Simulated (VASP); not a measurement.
# O2 in VASP: single point with PBE

Aim: the single point of O2 with PBE.

All numbers are computed with VASP 6.6.1; they aren't measurements. Logs are shortened: lines on timing, memory, paths and dates and some standing lists are left out, and cuts for length are marked.

**1. The cell of the first run**

The cell holds a molecule in a box, 2 atoms: a = 9.000 Å, b = 9.500 Å, c = 10.000 Å, α = 90.00°, β = 90.00°, γ = 90.00°.

**2. Single point, PBE, collinear spin, ferromagnetic start**

Input file INCAR:

```
SYSTEM = O
PREC = Accurate
ENCUT = 520
EDIFF = 1E-6
ISMEAR = 0
SIGMA = 0.02
LREAL = .FALSE.
LASPH = .TRUE.
NELM = 200
ALGO = Normal
ISIF = 2
LWAVE = .FALSE.
LCHARG = .TRUE.
ISPIN = 2
MAGMOM = 1 1
LORBIT = 11
GGA = PE
LELF = .TRUE.
LVHAR = .TRUE.
NBANDS = 17
GGA_COMPAT = .FALSE.
NELMDL = -8
```

Input file KPOINTS:

```
Automatic mesh
0
G
  1 1 1
  0 0 0
```

Input file POSCAR:

```
O
1.0
    9.0000000000      0.0000000000      0.0000000000
    0.0000000000      9.5000000000      0.0000000000
    0.0000000000      0.0000000000     10.0000000000
O
2
Direct
    0.5000000000      0.5000000000      0.4391063922
    0.5000000000      0.5000000000      0.5608936078
```

Potentials or basis: VASP PAW PBE potentials, release 64 (O).

Started as:

```sh
> cat potpaw_PBE.64/O/POTCAR > POTCAR
> mpirun -np 1 vasp_gam > vasp.out
```

OUTCAR:

```text
SYSTEM = O
   PREC = Accurate
   ENCUT = 520
   EDIFF = 1E-6
   ISMEAR = 0
   LREAL = .FALSE.
   LASPH = .TRUE.
   NELM = 200
   ISIF = 2
   ISPIN = 2
   LORBIT = 11
   GGA = PE
   NELMDL = -8

 ion  position               nearest neighbor table
   1  0.500  0.500  0.439-   2 1.22
   2  0.500  0.500  0.561-   1 1.22

  LATTYP: Found a simple orthorhombic cell.
 ALAT       =     9.0000000000
 B/A-ratio  =     1.0555555556
 C/A-ratio  =     1.1111111111

  Lattice vectors:

 A1 = (   9.0000000000,   0.0000000000,   0.0000000000)
 A2 = (   0.0000000000,   9.5000000000,   0.0000000000)
 A3 = (   0.0000000000,   0.0000000000,  10.0000000000)

Analysis of symmetry for initial positions (statically):
=====================================================================
 Subroutine PRICEL returns:
 Original cell was already a primitive cell.

 Routine SETGRP: Setting up the symmetry group for a
 simple orthorhombic supercell.

 Subroutine GETGRP returns: Found  8 space group operations
 (whereof  8 operations were pure point group operations)
 out of a pool of  8 trial point group operations.

The static configuration has the point symmetry D_2h.

Analysis of symmetry for dynamics (positions and initial velocities):
=====================================================================
 Subroutine PRICEL returns:
 Original cell was already a primitive cell.

 Routine SETGRP: Setting up the symmetry group for a
 simple orthorhombic supercell.

 Subroutine GETGRP returns: Found  8 space group operations
 (whereof  8 operations were pure point group operations)
 out of a pool of  8 trial point group operations.

The dynamic configuration has the point symmetry D_2h.

Analysis of structural, dynamic, and magnetic symmetry:
=====================================================================
 Subroutine PRICEL returns:
 Original cell was already a primitive cell.

 Routine SETGRP: Setting up the symmetry group for a
 simple orthorhombic supercell.

 Subroutine GETGRP returns: Found  8 space group operations
 (whereof  8 operations were pure point group operations)
 out of a pool of  8 trial point group operations.

The overall configuration has the point symmetry D_2h.

 Subroutine INISYM returns: Found  8 space group operations
 (whereof  8 operations are pure point group operations),
 and found     1 'primitive' translations

----------------------------------------------------------------------------------------

                                     Primitive cell

  volume of cell :     855.0000

  direct lattice vectors                    reciprocal lattice vectors
     9.000000000  0.000000000  0.000000000     0.111111111  0.000000000  0.000000000
     0.000000000  9.500000000  0.000000000     0.000000000  0.105263158  0.000000000
     0.000000000  0.000000000 10.000000000     0.000000000  0.000000000  0.100000000

  length of vectors
     9.000000000  9.500000000 10.000000000     0.111111111  0.105263158  0.100000000

  position of ions in fractional coordinates (direct lattice)
     0.500000000  0.500000000  0.439106392
     0.500000000  0.500000000  0.560893608

  ion indices of the primitive-cell ions
   primitive index   ion index
                 1           1
                 2           2

----------------------------------------------------------------------------------------

 KPOINTS: Automatic mesh

Automatic generation of k-mesh.
 Grid dimensions read from file:
 generate k-points for:    1    1    1

 Generating k-lattice:

  Cartesian coordinates                     Fractional coordinates (reciprocal lattice)
     0.111111111  0.000000000  0.000000000     1.000000000  0.000000000  0.000000000
     0.000000000  0.105263158  0.000000000     0.000000000  1.000000000  0.000000000
     0.000000000  0.000000000  0.100000000     0.000000000  0.000000000  1.000000000

  Length of vectors
     0.111111111  0.105263158  0.100000000

  Shift w.r.t. Gamma in fractional coordinates (k-lattice)
     0.000000000  0.000000000  0.000000000

 Subroutine IBZKPT returns following result:
 ===========================================

 Found      1 irreducible k-points:

 Following reciprocal coordinates:
            Coordinates               Weight
  0.000000  0.000000  0.000000      1.000000
   k-points           NKPTS =      1   k-points in BZ     NKDIM =      1   number of bands    NBANDS=     17
   number of dos      NEDOS =    301   number of ions     NIONS =      2
   total plane-waves  NPLWV = 403200
   dimension x,y,z NGX =    70 NGY =   72 NGZ =   80
   dimension x,y,z NGXF=   140 NGYF=  144 NGZF=  160
   ions per type =               2
   NGX,Y,Z   is equivalent  to a cutoff of  12.93, 12.60, 13.30 a.u.
   NGXF,Y,Z  is equivalent  to a cutoff of  25.86, 25.20, 26.60 a.u.
 SYSTEM =  O
   PREC   = accura    normal or accurate (medium, high low for compatibility)
   ISTART =      0    job   : 0-new  1-cont  2-samecut
   ICHARG =      2    charge: 1-file 2-atom 10-const
   ISPIN  =      2    spin polarized calculation?
   LNONCOLLINEAR =      F non collinear calculations
   LSORBIT =      F    spin-orbit coupling
   LASPH  =      T    aspherical Exc in radial PAW
   ENCUT  =  520.0 eV  38.22 Ry    6.18 a.u.  16.73 17.66 18.59*2*pi/ulx,y,z
   NELM   =    200;   NELMIN=  2; NELMDL= -8     # of ELM steps
   EDIFF  = 0.1E-05   stopping-criterion for ELM
   LREAL  =      F    real-space projection
   EDIFFG = 0.1E-04   stopping-criterion for IOM
   NSW    =      0    number of steps for IOM
   IBRION =     -1    ionic relax: 0-MD 1-quasi-New 2-CG
   NFREE  =      0    steps in history (QN), initial steepest desc. (CG)
   ISIF   =      2    stress and relaxation
   ISYM   =      2    0-nonsym 1-usesym 2-fastsym
   POTIM  = 0.5000    time-step for ionic-motion
   TEBEG  =    0.0;   TEEND  =   0.0 temperature during run
   PSTRESS=    0.0 pullay stress
   NELECT =      12.0000    total number of electrons
   NUPDOWN=      -1.0000    fix difference up-down
   EMIN   =  10.00;   EMAX   =-10.00  energy-range for DOS
   EFERMI =   0.00;   METHOD = LEGACY
   ISMEAR =     0;   SIGMA  =   0.02  broadening in eV -4-tet -1-fermi 0-gaus
   EFERMI_NEDOS =   21; number of points for ismear=-14 and -15
   IALGO  =     38    algorithm
   IMIX   =      4    mixing-type and parameters
     AMIX     =   0.40;   BMIX     =  1.00
     AMIX_MAG =   1.60;   BMIX_MAG =  1.00
  volume/ion in A,a.u.               =     427.50      2884.91
  Fermi-wavevector in a.u.,A,eV,Ry     =   0.394893  0.746240  2.121703  0.155941
  Thomas-Fermi vector in A             =   1.339966
   LORBIT       =     11    0 simple, 1 ext, 2 COOP (PROOUT), +10 PAW based schemes
   GGA     = PE    functional components
   LHFCALC =     F    Hartree Fock is set to
   AEXX    =    0.0000 exact exchange contribution
   IVDW    =     0    specifies the selected vdW correction
   LEPSILON=     F    determine dielectric tensor
   LRPA    =     F    only Hartree local field effects (RPA)
 spin polarized calculation
 Gauss-broadening in eV      SIGMA  =   0.02
  energy-cutoff  :      520.00
  volume of cell :      855.00
 maximum number of plane-waves:     11510
 NGX is ok and might be reduce to    70

 number of electron      12.0000002 magnetization       2.0000001

 Free energy of the ion-electron system (eV)
  ---------------------------------------------------
  ext. energy  EPLUGINS =         0.00000000
  ---------------------------------------------------
  free energy    TOTEN  =        -9.87568582 eV

  energy without entropy =       -9.87568582  energy(sigma->0) =       -9.87568582

 E-fermi :  -6.6061     XC(G=0):  -0.6391

 val. band max:       -6.7472574397   @ k =   0.0000   0.0000   0.0000
 cond. band min:      -4.4396474968   @ k =   0.0000   0.0000   0.0000
 fundamental gap:      2.3076099430
 Fermi energy:        -6.6061405915

 spin component 1

 k-point     1 :       0.0000    0.0000    0.0000
  band No.  band energies     occupation
      1     -32.7191      1.00000
      2     -20.4126      1.00000
      3     -13.3185      1.00000
      4     -13.3135      1.00000
      5     -13.3135      1.00000
      6      -6.7473      1.00000
      7      -6.7473      1.00000
      8      -0.3169      0.00000
      9       0.8606      0.00000
     10       1.2375      0.00000
     11       1.2514      0.00000
     12       1.3945      0.00000
     13       1.5306      0.00000
     14       1.7067      0.00000
     15       2.4276      0.00000
     16       2.7679      0.00000
     17       2.8619      0.00000
 Fermi energy:        -6.6061405915

 spin component 2

 k-point     1 :       0.0000    0.0000    0.0000
  band No.  band energies     occupation
      1     -31.5160      1.00000
      2     -18.6176      1.00000
      3     -12.4131      1.00000
      4     -11.4505      1.00000
      5     -11.4505      1.00000
      6      -4.4396      0.00000
      7      -4.4396      0.00000
      8      -0.1987      0.00000
      9       1.1103      0.00000
     10       1.3152      0.00000
     11       1.3791      0.00000
     12       1.5474      0.00000
     13       1.5927      0.00000
     14       1.7767      0.00000
     15       2.6702      0.00000
     16       2.9429      0.00000
     17       2.9584      0.00000

------------------------ aborting loop because EDIFF is reached ----------------------------------------

  FORCE on cell =-STRESS in cart. coord.  units (eV):
  Direction    XX          YY          ZZ          XY          YZ          ZX
  --------------------------------------------------------------------------------------
  -------------------------------------------------------------------------------------
  Total       -0.0679313     -0.0677723      1.3474637     -0.0000000      0.0000000      0.0000000
  in kB       -0.1272959     -0.1269980      2.5250010     -0.0000000      0.0000000      0.0000000
  external PRESSURE =       0.7569024 kB  Pullay stress =       0.0000000 kB

 VOLUME and BASIS-vectors are now :
 -----------------------------------------------------------------------------
  energy-cutoff  :      520.00
  volume of cell :      855.00
      direct lattice vectors                 reciprocal lattice vectors
     9.000000000  0.000000000  0.000000000     0.111111111  0.000000000  0.000000000
     0.000000000  9.500000000  0.000000000     0.000000000  0.105263158  0.000000000
     0.000000000  0.000000000 10.000000000     0.000000000  0.000000000  0.100000000

 POSITION                                       TOTAL-FORCE (eV/Angst)
 -----------------------------------------------------------------------------------
      4.50000      4.75000      4.39106         0.000000      0.000000     -1.169688
      4.50000      4.75000      5.60894         0.000000      0.000000      1.169688
 -----------------------------------------------------------------------------------
    total drift:                                0.000000      0.000000     -0.000000

  FREE ENERGIE OF THE ION-ELECTRON SYSTEM (eV)
  ---------------------------------------------------
  free  energy   TOTEN  =        -9.8756858195 eV

  energy  without entropy=       -9.8756858195  energy(sigma->0) =       -9.87568582

 total charge

# of ion       s       p       d       tot
------------------------------------------
    1        1.612   3.299   0.000   4.910
    2        1.612   3.299   0.000   4.910
--------------------------------------------------
tot          3.223   6.597   0.000   9.821

 magnetization (x)

# of ion       s       p       d       tot
------------------------------------------
    1        0.010   0.798   0.000   0.808
    2        0.010   0.798   0.000   0.808
--------------------------------------------------
tot          0.020   1.597   0.000   1.617
```

It took 2.9 min on 1 thread of Intel Xeon (Emerald Rapids), shared host; peak memory 1 GiB.

Results:

```
Free energy                                           : -9.8757 eV
Largest force                                         : 1.170 eV/Å
Gap between the frontier levels                       : 2.31 eV
Net moment                                            : 2.00 μB per cell
Site moments                                          : O +0.81 μB
Valence electrons inside the program's atomic spheres : O 4.91
```

Forces on the atoms (eV/Å):
```
O    0.000  0.000 -1.170
O    0.000  0.000  1.170
```

Levels at points of the mesh, in eV from the valence-band top:
Spin up:
```tsv
k point	band 3	band 4	band 5	band 6	band 7	band 8	band 9	band 10	band 11	band 12
(0.00, 0.00, 0.00)	-6.57	-6.57	-6.57	0.00	0.00	6.43	7.61	7.98	8.00	8.14
```
Spin down:
```tsv
k point	band 2	band 3	band 4	band 5	band 6	band 7	band 8	band 9
(0.00, 0.00, 0.00)	-11.87	-5.67	-4.70	-4.70	2.31	2.31	6.55	7.86
```

Caveat: the standard files for N, O and F lose accuracy on very short bonds.
